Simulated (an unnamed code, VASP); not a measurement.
**One calculation of CsAs2, two programs**

```xyz
3
Lattice="3.8587 0.0000 0.0000 0.0000 3.8587 0.0000 0.0000 0.0000 6.3860" Properties=species:S:1:pos:R:3 pbc="T T T"
Cs    0.0000    0.0000    0.0000
As    1.9294    0.0000    3.1930
As    0.0000    1.9294    3.1930
```

Change from the starting cell: species swapped into the Ta2H type (P-4m2, No. 115).

Alike in both runs: functional PBE; k mesh 12 × 12 × 8; occupations gaussian, width 0.1 eV; no spin polarisation.

The unnamed code relaxed the structure, and its values are those at the end. VASP's run is a single point on that final structure, the one shown.

```csv
,VASP,unnamed code
version,VASP 6.6.1,unnamed code
potentials or method,"VASP PAW PBE potentials, release 64 (Cs_sv, As)","scalar-relativistic, plane waves, PAW"
plane-wave cutoff (eV),520,420
valence electrons in the cell,19,39
```

|  | VASP | unnamed code | unnamed code less VASP |
| --- | --- | --- | --- |
| gap on the k mesh at the Fermi level (eV) | none | none | - |
| pressure (GPa) | 0.1 | 0.0 | -0.12 |

A gap of «none» marks a metal or a gap that the smearing closes. VASP's potentials hold 19 valence electrons a cell and the unnamed code's 39, so a difference there can come from the potentials and not from the codes.

Spin-orbit coupling is off throughout.

Cost of the runs:

- unnamed code: 85 s of wall time on 1 thread of an Arm Neoverse V1, started by `dft run input.yaml --threads 1 --pin off --max-ram 2048MiB --backend cpu --events-out ev --progress --plain --runs-dir out`.

Each run was timed once on a shared host, so it is rough. The unnamed code's time covers its whole relaxation, of 4 steps. The unnamed code was a development build.
